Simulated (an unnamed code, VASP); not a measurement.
## Two plane-wave programs on AgI

The input INCAR:

```
ALGO = Normal ; EDIFF = 1E-6
ENCUT = 500 ; GGA = PE
GGA_COMPAT = F ; ISIF = 2
ISMEAR = 0 ; LASPH = T
LCHARG = F ; LMAXMIX = 4
LNONCOLLINEAR = T ; LORBIT = 11
LORBMOM = T ; LREAL = F
LSORBIT = T ; LWAVE = F
MAGMOM = 0 0 0 0 0 0 0 0 0 0 0 0 ; NBANDS = 50
NELM = 200 ; PREC = Accurate
SIGMA = 0.01
```

File KPOINTS:

```
k-points
0
Gamma
  6 6 4
```

The input POSCAR:

```
AgI
1.0
    4.6508441734      0.0000000000      0.0000000000
   -2.3254220867      4.0277492032      0.0000000000
    0.0000000000      0.0000000000      7.5992557289
Ag I
2 2
Direct
    0.3333333333      0.6666666667      0.0000049601
    0.6666666667      0.3333333333      0.5000049601
    0.3333333333      0.6666666667      0.3749950399
    0.6666666667      0.3333333333      0.8749950399
```

Input for the unnamed code:

```yaml
crystal:
  lattice:
    - [4.6508441734, 0.0, 0.0]
    - [-2.3254220867, 4.0277492032, 0.0]
    - [0.0, 0.0, 7.5992557289]
  atoms:
    - { symbol: Ag, position: [0.3333333333, 0.6666666667, 4.9601e-06] }
    - { symbol: Ag, position: [0.6666666667, 0.3333333333, 0.5000049601] }
    - { symbol: I, position: [0.3333333333, 0.6666666667, 0.3749950399] }
    - { symbol: I, position: [0.6666666667, 0.3333333333, 0.8749950399] }
kpoints:
  mp_grid: { grid: [6, 6, 4] }
  band_path:
    path:
      - [0.0, 0.0, 0.0]
      - [0.5, 0.0, 0.0]
      - [0.3333333333, 0.3333333333, 0.0]
      - [0.0, 0.0, 0.5]
      - [0.5, 0.0, 0.5]
      - [0.3333333333, 0.3333333333, 0.5]
    npoints: 1
hamiltonian:
  xc: pbe
scf:
  occupations: { method: fixed }
  n_extra_bands: 10
magnetization:
  noncollinear: true
  spin_orbit: true
output:
  forces: true
  stress: true
  eigenvalues: true
```

Alike in both runs: task single point; functional PBE; k mesh 6 × 6 × 4; non-collinear spin, spin-orbit coupling.

|  | VASP | unnamed code |
| --- | --- | --- |
| version | VASP 6.6.1 | unnamed code |
| potentials or method | VASP PAW PBE potentials, release 64 (Ag, I) | plane waves, PAW |
| plane-wave cutoff (eV) | 500 | 420 |
| occupations | gaussian, width 0.01 eV | fixed |
| valence electrons in the cell | 36 | 72 |

```csv
,VASP,unnamed code,unnamed code less VASP
pressure (GPa),0.6,0.7,+0.04
```

VASP's potentials hold 36 valence electrons a cell and the unnamed code's 72, so a difference there can come from the potentials and not from the codes.

Cost of the runs:

|  | unnamed code | VASP |
| --- | --- | --- |
| wall time | 60 s | not given |
| run on | 2 threads | 1 core |
| processor | Arm Neoverse V1 | Intel Xeon Platinum 8488C (Sapphire Rapids) |
| launch command | `dft run input.yaml --threads 2 --pin off --max-ram 2211MiB --backend cpu --events-out ev --progress --plain --runs-dir out` | `mpirun -np 1 vasp_ncl > vasp.out` |

Each time is that of a single run on a shared host, so it is rough. A time includes anything else that the run computed. The unnamed code was a development build. These times show the scale of the cost.
